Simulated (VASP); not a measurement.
Here is a VASP 6.6.1 calculation.

INCAR

```
PREC     = Accurate       # precision mode
ENCUT    = 520            # plane-wave cutoff, eV
EDIFF    = 1E-6           # SCF threshold, eV
ISMEAR   = -1             # smearing method
SIGMA    = 0.01           # smearing width, eV
LREAL    = F              # projectors in reciprocal space
LASPH    = T              # aspherical terms in the spheres
NELM     = 200            # most SCF steps
ALGO     = Normal         # electronic algorithm
ISIF     = 2              # what is computed and relaxed
LWAVE    = F              # write WAVECAR
LCHARG   = F              # write CHGCAR
ISPIN    = 2              # spin polarisation
MAGMOM   = 0 -0.01 0 0 0 0 0 0.02 0 0.18 0.32 0.03 0.01 0.01 0.01 0.73 0.52 0.01 0 0.02 0.01 0.01 0 0.09 # initial moments
LORBIT   = 11             # projections on sites
NUPDOWN  = 2.0            # fixed moment
LMAXMIX  = 4              # l up to which the mixer works
GGA      = PE             # functional
NBANDS   = 101            # bands
GGA_COMPAT= F
```

File KPOINTS:

```
Automatic mesh
0
Gamma
  1 1 1
```

Contents of POSCAR:

```
CaHf4Si3O16
1.0
    6.6465279248      0.0000000000      0.0000000000
    0.0000000000      6.6465279248      0.0000000000
    0.0000000000      0.0000000000      6.0147349639
Hf Si Ca O
4 3 1 16
Direct
   -0.0041537882      0.0069552047     -0.0080954542
    0.5274200863      0.4938046892      0.5091700203
   -0.0482102709      0.5149471004      0.2322881446
    0.5082661074     -0.0007066798      0.7169724962
    0.0131554684      0.5117941138      0.7561878907
    0.5027216156     -0.0110768012      0.2288528492
    0.0030939630      0.0102697995      0.4875897228
    0.3964644073      0.4081514189      0.0126222924
    0.0035747185      0.8301913008      0.3039625691
    0.5799509154      0.2900845319      0.7671357200
    0.2402141780      0.4979278830      0.6624681925
    0.6865028470     -0.0201899585      0.0502446752
    0.3185066159      0.0210688413      0.0478887264
    0.8500736583      0.5279715662      0.5631996024
   -0.0167046178      0.1957665683      0.3109585994
    0.5069109705      0.6876261538      0.8133460545
    0.2610962948      0.5125654681      0.3103699202
    0.8262798956     -0.0134918261      0.6723783086
    0.0045261680      0.6931248380      0.9354617025
    0.5039527687      0.1826390729      0.3933385342
    0.0032115824      0.3258017905      0.9338244184
    0.5020094947      0.8162981957      0.4205026660
    0.1886703178      0.0178739842      0.6661543317
    0.6611702845      0.5071258612      0.1976826379
```

Potentials or basis: VASP PAW PBE potentials, release 64 (Hf_pv, Si, Ca_sv, O).

Run with:

```bash
$ cat potpaw_PBE.64/Hf_pv/POTCAR potpaw_PBE.64/Si/POTCAR potpaw_PBE.64/Ca_sv/POTCAR potpaw_PBE.64/O/POTCAR > POTCAR
$ mpirun -np 1 vasp_gam > vasp.out
```

Question: Predict the pressure.

Answer: 9.8 GPa.

Question: What does it give for the largest force?

Answer: 0.871 eV/Å.

Stress tensor (GPa, compression positive):
```
 8.65 -1.49 -2.29
-1.49  5.76  2.49
-2.29  2.49 15.12
```

Caveat: the k points lie up to 1.04 Å⁻¹ apart, too coarse for converged energies, forces and pressures; the total moment is fixed, so each spin has its own Fermi level and the state may be an excited one.

Timing: the PBE single point behind this (24 atoms in its input) needed 3.4 min (wall time) on one MPI rank of Intel Xeon (Emerald Rapids). The host was shared with other jobs.
